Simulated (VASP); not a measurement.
# Ta in VASP: single point with PBEsol

Aim: the single point of Ta with PBEsol.

Everything below comes from runs of VASP 6.6.1. Logs are shortened: lines on timing, memory, paths and dates and some standing lists are left out, and cuts for length are marked.

## Step 1: The cell of the first run

The cell holds a wire or tube with vacuum around it, 4 atoms: a = 22.709 Å, b = 22.709 Å, c = 2.377 Å, α = 90.00°, β = 90.00°, γ = 90.00°.

## Step 2: Single point, PBEsol

Contents of INCAR:

```
SYSTEM = Ta
ALGO = Normal ; EDIFF = 1E-6
ENCUT = 520 ; GGA = PS
ISIF = 2 ; ISMEAR = 1
LASPH = .True. ; LCHARG = .False.
LREAL = .False. ; LWAVE = .False.
NBANDS = 30 ; NELM = 80
PREC = Accurate ; SIGMA = 0.025
```

Contents of KPOINTS:

```
k-points
0
Gamma
  1 1 10
  0 0 0
```

Contents of POSCAR:

```
Ta
1.0
   22.7091107600      0.0000000000      0.0000000000
    0.0000000000     22.7091107600      0.0000000000
    0.0000000000      0.0000000000      2.3772801000
Ta
4
Direct
    0.3186285300      0.8186285300      0.0000000000
    0.6813714700      0.1813714700      0.0000000000
    0.1813714700      0.3186285300      0.0000000000
    0.8186285300      0.6813714700      0.0000000000
```

Potentials or basis: VASP PAW PBE potentials, release 64 (Ta_pv).

On the command line:

```
$ cat potpaw_PBE.64/Ta_pv/POTCAR > POTCAR
$ mpirun -np 1 vasp_std > vasp.out
```

OUTCAR:

```text
SYSTEM = Ta
   EDIFF = 1E-6
   ENCUT = 520
   GGA = PS
   ISIF = 2
   ISMEAR = 1
   LASPH = .True.
   LREAL = .False.
   NELM = 80
   PREC = Accurate

 ion  position               nearest neighbor table
   1  0.319  0.819  0.000-
   2  0.681  0.181  0.000-
   3  0.181  0.319  0.000-
   4  0.819  0.681  0.000-

  LATTYP: Found a simple tetragonal cell.
 ALAT       =    22.7091107600
 C/A-ratio  =     0.1046839801

  Lattice vectors:

 A1 = (  22.7091107600,   0.0000000000,   0.0000000000)
 A2 = (   0.0000000000,  22.7091107600,   0.0000000000)
 A3 = (   0.0000000000,   0.0000000000,   2.3772801000)

Analysis of symmetry for initial positions (statically):
=====================================================================
 Subroutine PRICEL returns:
 Original cell was already a primitive cell.

 Routine SETGRP: Setting up the symmetry group for a
 simple tetragonal supercell.

 Subroutine GETGRP returns: Found 16 space group operations
 (whereof  8 operations were pure point group operations)
 out of a pool of 16 trial point group operations.

The static configuration has the point symmetry C_4h.
 The point group associated with its full space group is D_4h.

Analysis of symmetry for dynamics (positions and initial velocities):
=====================================================================
 Subroutine PRICEL returns:
 Original cell was already a primitive cell.

 Routine SETGRP: Setting up the symmetry group for a
 simple tetragonal supercell.

 Subroutine GETGRP returns: Found 16 space group operations
 (whereof  8 operations were pure point group operations)
 out of a pool of 16 trial point group operations.

The dynamic configuration has the point symmetry C_4h.
 The point group associated with its full space group is D_4h.

 Subroutine INISYM returns: Found 16 space group operations
 (whereof  8 operations are pure point group operations),
 and found     1 'primitive' translations

----------------------------------------------------------------------------------------

                                     Primitive cell

  volume of cell :    1225.9722

  direct lattice vectors                    reciprocal lattice vectors
    22.709110760  0.000000000  0.000000000     0.044035190  0.000000000  0.000000000
     0.000000000 22.709110760  0.000000000     0.000000000  0.044035190  0.000000000
     0.000000000  0.000000000  2.377280100     0.000000000  0.000000000  0.420648791

  length of vectors
    22.709110760 22.709110760  2.377280100     0.044035190  0.044035190  0.420648791

  position of ions in fractional coordinates (direct lattice)
     0.318628530  0.818628530  0.000000000
     0.681371470  0.181371470  0.000000000
     0.181371470  0.318628530  0.000000000
     0.818628530  0.681371470  0.000000000

  ion indices of the primitive-cell ions
   primitive index   ion index
                 1           1
                 2           2
                 3           3
                 4           4

----------------------------------------------------------------------------------------

 KPOINTS: k-points

Automatic generation of k-mesh.
 Grid dimensions read from file:
 generate k-points for:    1    1   10

 Generating k-lattice:

  Cartesian coordinates                     Fractional coordinates (reciprocal lattice)
     0.044035190  0.000000000  0.000000000     1.000000000  0.000000000  0.000000000
     0.000000000  0.044035190  0.000000000     0.000000000  1.000000000  0.000000000
     0.000000000  0.000000000  0.042064879     0.000000000  0.000000000  0.100000000

  Length of vectors
     0.044035190  0.044035190  0.042064879

  Shift w.r.t. Gamma in fractional coordinates (k-lattice)
     0.000000000  0.000000000  0.000000000

 Subroutine IBZKPT returns following result:
 ===========================================

 Found      6 irreducible k-points:

 Following reciprocal coordinates:
            Coordinates               Weight
  0.000000  0.000000  0.000000      1.000000
  0.000000  0.000000  0.100000      2.000000
  0.000000  0.000000  0.200000      2.000000
  0.000000  0.000000  0.300000      2.000000
  0.000000  0.000000  0.400000      2.000000
  0.000000  0.000000  0.500000      1.000000
   k-points           NKPTS =      6   k-points in BZ     NKDIM =      6   number of bands    NBANDS=     30
   number of dos      NEDOS =    301   number of ions     NIONS =      4
   total plane-waves  NPLWV = 583200
   dimension x,y,z NGX =   180 NGY =  180 NGZ =   18
   dimension x,y,z NGXF=   360 NGYF=  360 NGZF=   36
   ions per type =               4
   NGX,Y,Z   is equivalent  to a cutoff of  13.18, 13.18, 12.59 a.u.
   NGXF,Y,Z  is equivalent  to a cutoff of  26.35, 26.35, 25.18 a.u.
 SYSTEM =  Ta
   PREC   = accura    normal or accurate (medium, high low for compatibility)
   ISTART =      0    job   : 0-new  1-cont  2-samecut
   ICHARG =      2    charge: 1-file 2-atom 10-const
   ISPIN  =      1    spin polarized calculation?
   LNONCOLLINEAR =      F non collinear calculations
   LSORBIT =      F    spin-orbit coupling
   LASPH  =      T    aspherical Exc in radial PAW
   ENCUT  =  520.0 eV  38.22 Ry    6.18 a.u.  42.22 42.22  4.42*2*pi/ulx,y,z
   NELM   =     80;   NELMIN=  2; NELMDL= -5     # of ELM steps
   EDIFF  = 0.1E-05   stopping-criterion for ELM
   LREAL  =      F    real-space projection
   EDIFFG = 0.1E-04   stopping-criterion for IOM
   NSW    =      0    number of steps for IOM
   IBRION =     -1    ionic relax: 0-MD 1-quasi-New 2-CG
   NFREE  =      0    steps in history (QN), initial steepest desc. (CG)
   ISIF   =      2    stress and relaxation
   ISYM   =      2    0-nonsym 1-usesym 2-fastsym
   POTIM  = 0.5000    time-step for ionic-motion
   TEBEG  =    0.0;   TEEND  =   0.0 temperature during run
   PSTRESS=    0.0 pullay stress
   NELECT =      44.0000    total number of electrons
   NUPDOWN=      -1.0000    fix difference up-down
   EMIN   =  10.00;   EMAX   =-10.00  energy-range for DOS
   EFERMI =   0.00;   METHOD = LEGACY
   ISMEAR =     1;   SIGMA  =   0.03  broadening in eV -4-tet -1-fermi 0-gaus
   EFERMI_NEDOS =   21; number of points for ismear=-14 and -15
   IALGO  =     38    algorithm
   IMIX   =      4    mixing-type and parameters
     AMIX     =   0.40;   BMIX     =  1.00
     AMIX_MAG =   1.60;   BMIX_MAG =  1.00
  volume/ion in A,a.u.               =     306.49      2068.32
  Fermi-wavevector in a.u.,A,eV,Ry     =   0.540006  1.020464  3.967552  0.291607
  Thomas-Fermi vector in A             =   1.566943
   LORBIT       =      0    0 simple, 1 ext, 2 COOP (PROOUT), +10 PAW based schemes
   GGA     = PS    functional components
   LHFCALC =     F    Hartree Fock is set to
   AEXX    =    0.0000 exact exchange contribution
   IVDW    =     0    specifies the selected vdW correction
   LEPSILON=     F    determine dielectric tensor
   LRPA    =     F    only Hartree local field effects (RPA)
 non-spin polarized calculation
 Methfessel and Paxton  Order N= 1 SIGMA  =   0.03
  energy-cutoff  :      520.00
  volume of cell :     1225.97
 maximum number of plane-waves:     33221
 NGX is ok and might be reduce to   180

 number of electron      43.9999998 magnetization

 Free energy of the ion-electron system (eV)
  ---------------------------------------------------
  ext. energy  EPLUGINS =         0.00000000
  ---------------------------------------------------
  free energy    TOTEN  =       -27.82651128 eV

  energy without entropy =      -27.81825953  energy(sigma->0) =      -27.82376069

 E-fermi :  -3.7369     XC(G=0):  -1.8794

 val. band max:       -3.7445613996   @ k =   0.0000   0.0000   0.1000
 cond. band min:      -3.6436395041   @ k =   0.0000   0.0000   0.2000
 fundamental gap:      0.1009218955
 Fermi energy:        -3.7369471383

 k-point     1 :       0.0000    0.0000    0.0000
  band No.  band energies     occupation
      1     -38.5355      2.00000
      2     -38.5355      2.00000
      3     -38.5355      2.00000
      4     -38.5355      2.00000
      5     -38.5355      2.00000
      6     -38.5355      2.00000
[... 22 lines left out ...]
     29      -2.1446      0.00000
     30      -2.1407      0.00000

 k-point     2 :       0.0000    0.0000    0.1000
  band No.  band energies     occupation
      1     -38.4930      2.00000
      2     -38.4930      2.00000
      3     -38.4930      2.00000
      4     -38.4930      2.00000
      5     -38.4930      2.00000
      6     -38.4930      2.00000
[... 22 lines left out ...]
     29      -2.2589      0.00000
     30      -2.2578      0.00000

 k-point     3 :       0.0000    0.0000    0.2000
  band No.  band energies     occupation
      1     -38.3801      2.00000
      2     -38.3801      2.00000
      3     -38.3801      2.00000
      4     -38.3801      2.00000
      5     -38.3801      2.00000
      6     -38.3801      2.00000
[... 22 lines left out ...]
     29      -3.1463      0.00000
     30      -3.1461      0.00000

 k-point     4 :       0.0000    0.0000    0.3000
  band No.  band energies     occupation
      1     -38.8993      2.00000
      2     -38.8993      2.00000
      3     -38.8993      2.00000
      4     -38.8993      2.00000
      5     -38.2371      2.00000
      6     -38.2371      2.00000
[... 22 lines left out ...]
     29      -2.4873      0.00000
     30      -2.4873      0.00000

 k-point     5 :       0.0000    0.0000    0.4000
  band No.  band energies     occupation
      1     -39.6861      2.00000
      2     -39.6861      2.00000
      3     -39.6861      2.00000
      4     -39.6861      2.00000
      5     -38.1185      2.00000
      6     -38.1185      2.00000
[... 22 lines left out ...]
     29      -1.7662      0.00000
     30      -1.7662      0.00000

 k-point     6 :       0.0000    0.0000    0.5000
  band No.  band energies     occupation
      1     -39.9722      2.00000
      2     -39.9722      2.00000
      3     -39.9722      2.00000
      4     -39.9722      2.00000
      5     -38.0724      2.00000
      6     -38.0724      2.00000
[... 22 lines left out ...]
     29      -1.4486      0.00000
     30      -1.4486      0.00000

------------------------ aborting loop because EDIFF is reached ----------------------------------------

  FORCE on cell =-STRESS in cart. coord.  units (eV):
  Direction    XX          YY          ZZ          XY          YZ          ZX
  --------------------------------------------------------------------------------------
  -------------------------------------------------------------------------------------
  Total       -0.0213776     -0.0213776     -0.0009464      0.0000000      0.0000000     -0.0000000
  in kB       -0.0279377     -0.0279377     -0.0012369      0.0000000      0.0000000     -0.0000000
  external PRESSURE =      -0.0190374 kB  Pullay stress =       0.0000000 kB

 VOLUME and BASIS-vectors are now :
 -----------------------------------------------------------------------------
  energy-cutoff  :      520.00
  volume of cell :     1225.97
      direct lattice vectors                 reciprocal lattice vectors
    22.709110760  0.000000000  0.000000000     0.044035190  0.000000000  0.000000000
     0.000000000 22.709110760  0.000000000     0.000000000  0.044035190  0.000000000
     0.000000000  0.000000000  2.377280100     0.000000000  0.000000000  0.420648791

 POSITION                                       TOTAL-FORCE (eV/Angst)
 -----------------------------------------------------------------------------------
      7.23577     18.59033      0.00000        -0.000285     -0.000285     -0.000000
     15.47334      4.11878      0.00000         0.000285      0.000285      0.000000
      4.11878      7.23577      0.00000         0.000285     -0.000285      0.000000
     18.59033     15.47334      0.00000        -0.000285      0.000285     -0.000000
 -----------------------------------------------------------------------------------
    total drift:                                0.000000      0.000000     -0.000000

  FREE ENERGIE OF THE ION-ELECTRON SYSTEM (eV)
  ---------------------------------------------------
  free  energy   TOTEN  =       -27.8265112770 eV

  energy  without entropy=      -27.8182595261  energy(sigma->0) =      -27.82376069
```

Wall time 3.9 min (1 thread of AMD EPYC 9R45 (Zen 5), shared host); peak memory 1 GiB.

Results:

```
Free energy            : -27.8265 eV
Band gap on the k mesh : zero (bands 22 and 23 overlap by 2.47 eV)
```

Levels at points of the mesh, in eV from the Fermi level:
```csv
k point,band 20,band 21,band 22,band 23,band 24,band 25
"(0.00, 0.00, 0.00)",-1.76,-0.19,-0.19,-0.19,-0.19,-0.19
"(0.00, 0.00, 0.50)",-2.47,2.28,2.28,2.28,2.28,2.29
```

Caveat: the PAW data sets were made with another functional, which shifts forces and pressure a little; spin-orbit coupling is left out, which moves the levels of the heavy elements.

The gap in the log of VASP goes by the Fermi energy; the results here count the filled bands.